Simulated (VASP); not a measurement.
**Ta2Si: single point with PBEsol**

Ta2Si:

```
Ta Si
1.0
    -3.13522    3.04903    2.53351
     3.09348   -3.04354    2.47573
     3.13037    3.03869   -2.52679
Ta Si
4 2
Direct
  0.65506 0.80065 0.51601
  0.82878 0.35081 0.16099
  0.38031 0.16845 0.51098
  0.17597 0.69160 0.84120
  0.26973 0.26048 0.98905
  0.77220 0.78476 0.99776
```

```
Program                : VASP 6.6.1
Task                   : single point
Functional             : PBEsol
Potentials or basis    : VASP PAW PBE potentials, release 64 (Ta_pv, Si)
Cutoff                 : 520 eV
k mesh                 : 4 × 4 × 4
Occupations            : gaussian, width 0.1 eV
Spin                   : no spin polarisation
Dipole correction      : no
Further INCAR settings : ALGO = Fast; EDIFF = 1e-07; NBANDS = 35
```

| Quantity | Value |
| --- | --- |
| Pressure | 5.1 GPa |
| Largest force | 4.037 eV/Å |
| Band gap on the k mesh | zero (bands 26 and 27 overlap by 0.56 eV) |

Forces in eV/Å, atoms in the order of the input:
```
Ta  -1.052 -2.538  2.959
Ta  -0.247  2.316  0.516
Ta   0.320 -1.133 -0.471
Ta  -1.695  0.120 -0.871
Si   1.275 -0.958 -0.456
Si   1.400  2.192 -1.677
```

Stress tensor (GPa, compression positive):
```
 0.86 -0.41  2.96
-0.41  8.98 -3.25
 2.96 -3.25  5.52
```

Levels at points of the mesh, in eV from the Fermi level:
| k point | band 23 | band 24 | band 25 | band 26 | band 27 | band 28 | band 29 | band 30 |
| --- | --- | --- | --- | --- | --- | --- | --- | --- |
| (0.00, 0.00, 0.00) | -2.25 | -1.83 | 0.06 | 0.35 | 0.97 | 1.19 | 1.38 | 1.45 |
| (0.50, 0.00, 0.00) | -1.83 | -1.52 | -1.03 | -0.65 | 0.38 | 0.87 | 1.81 | 1.98 |
| (0.00, 0.50, 0.00) | -1.80 | -1.62 | -1.21 | -1.03 | 0.57 | 1.19 | 1.71 | 1.83 |
| (0.50, 0.50, 0.00) | -1.95 | -1.44 | -0.14 | 0.11 | 0.36 | 0.73 | 1.11 | 2.03 |
| (0.00, 0.00, 0.50) | -1.70 | -1.39 | -0.66 | -0.02 | 0.21 | 0.87 | 1.50 | 1.72 |
| (0.50, 0.00, 0.50) | -1.93 | -1.42 | -1.04 | -0.64 | 0.56 | 0.64 | 1.87 | 2.17 |
| (0.00, 0.50, 0.50) | -1.94 | -1.57 | -1.17 | -1.04 | 0.59 | 1.22 | 1.86 | 2.18 |
| (0.50, 0.50, 0.50) | -1.32 | -1.08 | -0.83 | -0.51 | -0.08 | 0.10 | 0.91 | 1.34 |

Wall time 93 s on 1 thread of AMD EPYC 9R45 96-Core Processor (Zen 5) (shared host), peak memory 0.26 GiB.

Caveat: the k points lie up to 0.41 Å⁻¹ apart, too coarse for converged energies and pressures of a metal; the PAW data sets were made with another functional, which shifts forces and pressure a little; spin-orbit coupling is left out, which moves the levels of the heavy elements.
